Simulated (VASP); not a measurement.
The system is GaAs.

```
CELL_PARAMETERS angstrom
0.00000 2.82685 2.82685
2.82685 0.00000 2.82685
2.82685 2.82685 0.00000
ATOMIC_POSITIONS crystal
Ga 0.00000 0.00000 0.00000
As 0.25000 0.25000 0.25000
```

```yaml
Program: VASP 6.6.1
Task: relaxation of volume and atoms at fixed shape
Functional: PBE
Potentials_or_basis: VASP PAW PBE potentials, release 64 (Ga_d, As)
Cutoff: 500 eV
k_mesh: 6 × 6 × 6
Occupations: gaussian, width 0.01 eV
Spin: no spin polarisation
```

At the start: pressure 3.4 GPa; volume 22.59 Å³/atom.

Where does the relaxation end?

Over 3 steps the energy falls by 11.8 meV/atom and the volume is 23.75 Å³/atom (+5.1 %); space group F-43m (No. 216, to 0.05 Å).

Step by step:
| step | energy change (eV) | largest force (eV/Å) | pressure (GPa) | volume (Å³) |
| --- | --- | --- | --- | --- |
| 1 | 0.0000 | 0.0000 | 3.45 | 45.18 |
| 2 | -0.0202 | 0.0000 | -1.04 | 48.43 |
| 3 | -0.0237 | 0.0000 | -0.02 | 47.50 |

Final structure:
```
CELL_PARAMETERS angstrom
0.00000 2.87435 2.87435
2.87435 0.00000 2.87435
2.87435 2.87435 0.00000
ATOMIC_POSITIONS crystal
Ga 0.00000 0.00000 0.00000
As 0.25000 0.25000 0.25000
```

Timing: the PBE cell relaxation behind this (2 atoms in its input) took 17 s of wall time on one MPI rank of Intel Xeon 6975P-C (Granite Rapids). The command was `mpirun -np 1 vasp_std > vasp.out`. The host was shared, so the time is rough.
